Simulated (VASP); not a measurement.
Zr3Mo2N3 (an interface model): single point with PBE

Zr3Mo2N3 (an interface model):

```xyz
16
Lattice="3.2492 0.0000 0.0000 0.0000 3.2492 0.0000 0.0000 0.0000 30.3125" Properties=species:S:1:pos:R:3 pbc="T T T"
Zr    0.0000    0.0000    6.0000
Zr    1.6246    1.6246    8.2664
Zr    0.0000    0.0000   10.5517
Zr    1.6246    1.6246   12.8185
Zr    0.0000    0.0000   15.1572
Zr    1.6246    1.6246   17.5218
N     1.6246    1.6246    6.0000
N     0.0000    0.0000    8.1943
N     1.6246    1.6246   10.5492
N     0.0000    0.0000   12.8551
N     1.6246    1.6246   15.1640
N     0.0000    0.0000   17.3572
Mo    0.0000    0.0000   19.4955
Mo    1.6246    1.6246   20.8905
Mo    3.2492    0.0000   22.5787
Mo    1.6246    1.6246   23.8602
```

```json
{
  "Program": "VASP 6.6.1",
  "Task": "single point",
  "Functional": "PBE",
  "Potentials or basis": "VASP PAW PBE potentials, release 64 (Zr_sv, N, Mo_sv)",
  "Cutoff": "520 eV",
  "k mesh": "10 × 10 × 1",
  "Occupations": "methfessel-paxton, width 0.1 eV",
  "Spin": "no spin polarisation",
  "Dipole correction": "yes",
  "Further INCAR settings": "ALGO = Normal; EDIFF = 1e-06; NBANDS = 93; NELMDL = -8"
}
```

* Largest force: 1.162 eV/Å
* Band gap on the k mesh: zero (bands 79 and 80 overlap by 1.67 eV)

Forces in eV/Å, atoms in the order of the input:
```
Zr   0.000  0.000  1.147
Zr   0.000  0.000 -0.005
Zr   0.000  0.000 -0.003
Zr   0.000  0.000  0.005
Zr   0.000  0.000 -0.006
Zr   0.000  0.000 -0.003
N    0.000  0.000 -1.162
N    0.000  0.000  0.007
N    0.000  0.000 -0.005
N    0.000  0.000 -0.001
N    0.000  0.000 -0.001
N    0.000  0.000 -0.004
Mo   0.000  0.000 -0.010
Mo   0.000  0.000  0.016
Mo   0.000  0.000 -0.008
Mo   0.000  0.000  0.034
```

Levels at points of the mesh, in eV from the Fermi level:
```csv
k point,band 76,band 77,band 78,band 79,band 80,band 81,band 82,band 83
"(0.00, 0.00, 0.00)",-1.23,-0.82,-0.82,-0.67,-0.54,-0.54,-0.36,-0.05
"(0.50, 0.00, 0.00)",0.15,0.81,0.97,1.00,1.67,1.74,1.77,1.81
"(0.50, 0.50, 0.00)",-1.60,-0.76,-0.76,-0.27,-0.27,0.90,0.90,1.10
```

It took 56 min on 1 thread of Oxide Virtual Turin-like Processor, on a shared host, peak memory 0.63 GiB.
